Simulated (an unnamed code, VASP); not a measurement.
AlGaN2: VASP beside the unnamed code

The input INCAR:

```
SYSTEM = AlGaN2
PREC     = Accurate       ! precision mode
ENCUT    = 520            ! plane-wave cutoff, eV
EDIFF    = 1E-6           ! SCF threshold, eV
ISMEAR   = -1             ! smearing method
SIGMA    = 0.02           ! smearing width, eV
LREAL    = .FALSE.        ! projectors in reciprocal space
LASPH    = .TRUE.         ! aspherical terms in the spheres
NELM     = 100            ! most SCF steps
ALGO     = Normal         ! electronic algorithm
ISIF     = 2              ! what is computed and relaxed
LWAVE    = .FALSE.        ! write WAVECAR
LCHARG   = .FALSE.        ! write CHGCAR
GGA      = PE             ! functional
NBANDS   = 21             ! bands
```

File KPOINTS:

```
Automatic mesh
0
G
  8 8 6
  0 0 0
```

Contents of POSCAR:

```
AlGaN2
1.0
    2.7708838915      0.0000000000      0.0000000000
    0.0000000000      2.7708838915      0.0000000000
    0.0000000000      0.0000000000      4.3710954545
Al N Ga
1 2 1
Direct
    0.0000000000      0.0000000000      0.0000000000
    0.0000000000      0.0000000000      0.5000000000
    0.5000000000      0.5000000000      0.0000000000
    0.5000000000      0.5000000000      0.5000000000
```

Input for the unnamed code:

```yaml
crystal:
  lattice:
    - [2.7708838915, 0.0, 0.0]
    - [0.0, 2.7708838915, 0.0]
    - [0.0, 0.0, 4.3710954545]
  atoms:
    - { symbol: Al, position: [0.0, 0.0, 0.0] }
    - { symbol: "N", position: [0.0, 0.0, 0.5] }
    - { symbol: Ga, position: [0.5, 0.5, 0.5] }
    - { symbol: "N", position: [0.5, 0.5, 0.0] }
kpoints:
  mp_grid: { grid: [8, 8, 6] }
  band_path:
    path:
      - [0.0, 0.0, 0.0]
      - [0.0, 0.5, 0.0]
      - [0.5, 0.5, 0.0]
      - [0.0, 0.0, 0.5]
      - [0.0, 0.5, 0.5]
      - [0.5, 0.5, 0.5]
    npoints: 1
hamiltonian:
  xc: pbe
scf:
  occupations: { method: fermi_dirac, width: 0.02 }
  n_extra_bands: 5
output:
  forces: true
  stress: true
  eigenvalues: true
```

Change from the starting cell: epitaxial_xy strain -5.2%.

Alike in both runs: task single point; functional PBE; k mesh 8 × 8 × 6; occupations fermi-dirac, width 0.02 eV; no spin polarisation.

|  | VASP | unnamed code |
| --- | --- | --- |
| version | VASP 6.6.1 | unnamed code |
| potentials or method | VASP PAW PBE potentials, release 64 (Al, N, Ga_d) | plane waves, PAW |
| plane-wave cutoff (eV) | 520 | 420 |
| valence electrons in the cell | 26 | 26 |

|  | VASP | unnamed code | unnamed code less VASP |
| --- | --- | --- | --- |
| gap on the k mesh at the Fermi level (eV) | 0.95 | 0.96 | +0.014 |
| pressure (GPa) | 28.6 | 28.3 | -0.26 |

Both programs put the cell under a high pressure, so it lies far from rest at this level.
